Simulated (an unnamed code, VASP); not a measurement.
## One calculation of Al3Cu, two programs

POSCAR

```
Al3Cu
1.0
    3.8891206689      0.0000000000      0.0000000000
    0.0000000000      3.8891206689      0.0000000000
    0.0000000000      0.0000000000      3.8891206689
Al Cu
3 1
Direct
    0.0000000000      0.5000000000      0.5000000000
    0.5000000000      0.0000000000      0.5000000000
    0.5000000000      0.5000000000      0.0000000000
    0.0000000000      0.0000000000     -0.0085623468
```

INCAR.step1

```
PREC     = Accurate       # precision mode
ENCUT    = 520            # plane-wave cutoff, eV
ISMEAR   = 0              # smearing method
SIGMA    = 0.15           # smearing width, eV
LREAL    = False          # projectors in reciprocal space
LASPH    = True           # aspherical terms in the spheres
NELM     = 60             # most SCF steps
NBANDS   = 18             # bands
GGA      = PE             # functional
ALGO     = Normal         # electronic algorithm
EDIFF    = 1E-4           # SCF threshold, eV
LWAVE    = True           # write WAVECAR
LCHARG   = False          # write CHGCAR
```

The input INCAR.step2:

```
PREC     = Accurate       # precision mode
ENCUT    = 520            # plane-wave cutoff, eV
EDIFF    = 1E-6           # SCF threshold, eV
ISMEAR   = 0              # smearing method
SIGMA    = 0.15           # smearing width, eV
LREAL    = False          # projectors in reciprocal space
LASPH    = True           # aspherical terms in the spheres
NELM     = 60             # most SCF steps
ALGO     = Normal         # electronic algorithm
ISIF     = 2              # what is computed and relaxed
LWAVE    = False          # write WAVECAR
LCHARG   = True           # write CHGCAR
METAGGA  = R2SCAN         # meta-GGA
LMIXTAU  = True         
LELF     = True           # ELF
LVHAR    = True         
NBANDS   = 18             # bands
ISTART   = 1
```

Contents of KPOINTS:

```
Automatic mesh
0
Gamma
  12 12 12
```

Input for the unnamed code:

```yaml
crystal:
  lattice:
    - [3.8891206689, 0.0, 0.0]
    - [0.0, 3.8891206689, 0.0]
    - [0.0, 0.0, 3.8891206689]
  atoms:
    - { symbol: Al, position: [0.0, 0.5, 0.5] }
    - { symbol: Al, position: [0.5, 0.0, 0.5] }
    - { symbol: Al, position: [0.5, 0.5, 0.0] }
    - { symbol: Cu, position: [0.0, 0.0, -0.0085623468] }
basis:
  ecutwfc: 500
kpoints:
  mp_grid: { grid: [12, 12, 12] }
hamiltonian:
  xc: r2scan
scf:
  occupations: { method: gaussian, width: 0.15 }
output:
  forces: true
  stress: true
  eigenvalues: true
```

Alike in both runs: task single point; functional r2SCAN; k mesh 12 × 12 × 12; occupations gaussian, width 0.15 eV; no spin polarisation.

```csv
,VASP,unnamed code
version,VASP 6.6.1,unnamed code
potentials or method,"VASP PAW PBE potentials, release 64 (Al, Cu)","scalar-relativistic, plane waves, PAW"
plane-wave cutoff (eV),520,500
valence electrons in the cell,20,28
```

|  | VASP | unnamed code | unnamed code less VASP |
| --- | --- | --- | --- |
| gap on the k mesh at the Fermi level (eV) | none | none | - |
| pressure (GPa) | -0.2 | 0.0 | +0.16 |
| rms of the force components (eV/Å) | 0.026 | 0.026 | -0.0001 |

VASP's potentials were made for PBE, not for r2SCAN. Atom by atom the forces differ by 0.000 eV/Å (rms over components). A gap of «none» marks a metal or a gap that the smearing closes. VASP's potentials hold 20 valence electrons a cell and the unnamed code's 28, so a difference there can come from the potentials and not from the codes.

Time and hardware:

- unnamed code: 84 s of wall time on 1 thread of an Intel Xeon at 2.5 GHz (Skylake/Cascade Lake), started by `dft run input.yaml --threads 1 --pin off --max-ram 2560MiB --backend cpu --events-out ev --progress --plain --runs-dir out`.

Each time is that of a single run on a host shared with other jobs, which can slow it. A time includes anything else that the run computed. The unnamed code was a development build.
